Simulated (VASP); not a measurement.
Input of a VASP 6.6.1 run:

INCAR

```
SYSTEM = Nd2Y2Cl
PREC = Accurate
ENCUT = 500
EDIFF = 1E-7
ISMEAR = 0
SIGMA = 0.2
LREAL = .FALSE.
LASPH = .TRUE.
NELM = 200
ALGO = Normal
ISIF = 3
LWAVE = .FALSE.
LCHARG = .FALSE.
GGA = PE
IBRION = 2
NSW = 36
EDIFFG = -0.08
GGA_COMPAT = .FALSE.
NELMIN = 4
LMAXMIX = 6
```

KPOINTS

```
regular mesh
0
G
  5 5 5
  0 0 0
```

The input POSCAR:

```
Nd2Y2Cl
1.0
   -2.3821934000      2.3821934000      5.7071100100
    2.3821934000     -2.3821934000      5.7071100100
    2.3821934000      2.3821934000     -5.7071100100
Nd Y Cl
2 2 1
Direct
    0.7500000000      0.2500000000      0.5000000000
    0.2500000000      0.7500000000      0.5000000000
    0.3750000000      0.3750000000      0.0000000000
    0.6250000000      0.6250000000      0.0000000000
    0.0000000000      0.0000000000      0.0000000000
```

Potentials or basis: VASP PAW PBE potentials, release 64 (Nd_3, Y_sv, Cl), 4f in core.

The run is started by

```sh
$ cat potpaw_PBE.64/Nd_3/POTCAR potpaw_PBE.64/Y_sv/POTCAR potpaw_PBE.64/Cl/POTCAR > POTCAR
$ mpirun -np 1 vasp_std > vasp.out
```

(1) What does it give for the space group after relaxing (to 0.1 Å)?

(2) Estimate the relaxed cell.

(3) What does it give for the relaxed volume?

Answers

(1) I4/mmm (No. 139).

(2) a = 9.782 Å, b = 9.782 Å, c = 9.782 Å, α = 154.46°, β = 154.46°, γ = 36.43°.

(3) 34.75 Å³/atom.

Caveat: the volume moved by over 15 % at a fixed basis, so the end points are rough; the highest band is partly filled, so the run has too few bands; the run has no spin polarisation.

Run time: the PBE cell relaxation behind this (5 atoms in its input) needed 17 min on one MPI rank of Intel Xeon 6975P-C (Granite Rapids). The host was shared with other jobs.
